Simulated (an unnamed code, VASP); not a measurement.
One calculation of TiBeH2, two programs

```xyz
8
Lattice="2.7919 0.0000 0.0000 0.0000 3.8451 0.0000 0.0000 0.0000 5.5190" Properties=species:S:1:pos:R:3 pbc="T T T"
Ti    0.1716    1.9225    0.0000
Ti    2.6203    1.9225    2.7595
Be    1.3959    0.0687    4.1393
Be    1.3959    3.7763    1.3798
H     1.3959    1.4579    1.3798
H     1.3959    2.3871    4.1393
H     0.4225    0.0000    0.0000
H     2.3694    0.0000    2.7595
```

Change from the starting cell: the structure that the rattled cell fell into.

Alike in both runs: functional PBE; k mesh 14 × 10 × 8; occupations gaussian, width 0.1 eV; no spin polarisation.

The unnamed code relaxed the structure, and its values are those at the end. VASP's run is a single point on that final structure, the one shown.

|  | VASP | unnamed code |
| --- | --- | --- |
| version | VASP 6.6.1 | unnamed code |
| potentials or method | VASP PAW PBE potentials, release 64 (Ti_sv, Be, H), cutoff 520 eV | scalar-relativistic, plane waves, PAW |
| valence electrons in the cell | 32 | 32 |

|  | VASP | unnamed code | unnamed code less VASP |
| --- | --- | --- | --- |
| gap on the k mesh at the Fermi level (eV) | none | none | - |
| pressure (GPa) | -0.1 | 0.0 | +0.07 |
| rms of the force components (eV/Å) | 0.004 | 0.001 | -0.0031 |

A gap of «none» marks a metal or a gap that the smearing closes.

Cost of the runs:

|  | unnamed code | VASP |
| --- | --- | --- |
| wall time | 84 s | not given |
| run on | 1 thread | 1 core |
| processor | Intel Xeon Platinum 8488C (Sapphire Rapids) | Intel Xeon Platinum 8259CL (Skylake/Cascade Lake) |
| launch command | `dft run input.yaml --threads 1 --pin off --max-ram 2048MiB --backend cpu --events-out ev --progress --plain --runs-dir out` | `mpirun -np 1 vasp_std > vasp.out` |

Each run was timed once on a host shared with other jobs, which can slow it. The unnamed code's time covers its whole relaxation, of 4 steps. The unnamed code was a development build. These times show the scale of the cost.
